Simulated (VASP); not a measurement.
The system is Mn.

```
CELL_PARAMETERS angstrom
0.00000 2.51257 2.51257
2.51257 0.00000 2.51257
2.51257 2.51257 0.00000
ATOMIC_POSITIONS crystal
Mn 0.12500 0.12500 0.12500
Mn 0.87500 0.87500 0.87500
```

This isn't the form of Mn at room conditions, which is a 58-atom cubic cell.

- Program: VASP 6.6.1
- Task: relaxation of cell and atoms
- Functional: RPBE
- Potentials or basis: VASP PAW PBE potentials, release 64 (Mn_sv)
- Cutoff: 680 eV
- k mesh: 11 × 11 × 11
- Occupations: fermi-dirac, width 0.05 eV
- Spin: collinear spin, antiferromagnetic start
- Starting moments: [3.0, -3.0] μB

At the start: pressure 8.3 GPa; volume 15.86 Å³/atom.

Problem. How do energy, volume and symmetry change on relaxing?

Solution. Over 3 steps the energy falls by 49.6 meV/atom and the volume is 18.02 Å³/atom (+13.6 %); space group Fd-3m (No. 227, to 0.1 Å) before and after; moment 0.00 μB per cell.

The path:
| step | energy change (eV) | largest force (eV/Å) | pressure (GPa) | volume (Å³) |
| --- | --- | --- | --- | --- |
| 1 | 0.0000 | 0.0000 | 8.32 | 31.72 |
| 2 | -0.0985 | 0.0000 | 0.50 | 35.66 |
| 3 | -0.0991 | 0.0000 | -0.01 | 36.05 |

Final structure:
```
Mn
1.0
     0.00000    2.62191    2.62191
     2.62191    0.00000    2.62191
     2.62191    2.62191    0.00000
Mn
2
Direct
  0.12500 0.12500 0.12500
  0.87500 0.87500 0.87500
```

Caveat: the antiferromagnetic order is the one typed at the start, and another may lie lower; the PAW data sets were made with another functional, which shifts forces and pressure a little.

Cost: the RPBE cell relaxation behind this (2 atoms in its input) took 8.2 min (wall time) on one MPI rank of Intel Xeon Platinum 8488C (Sapphire Rapids). Launch command: `mpirun -np 1 vasp_std > vasp.out`. The host was shared with other jobs, which can slow a run.
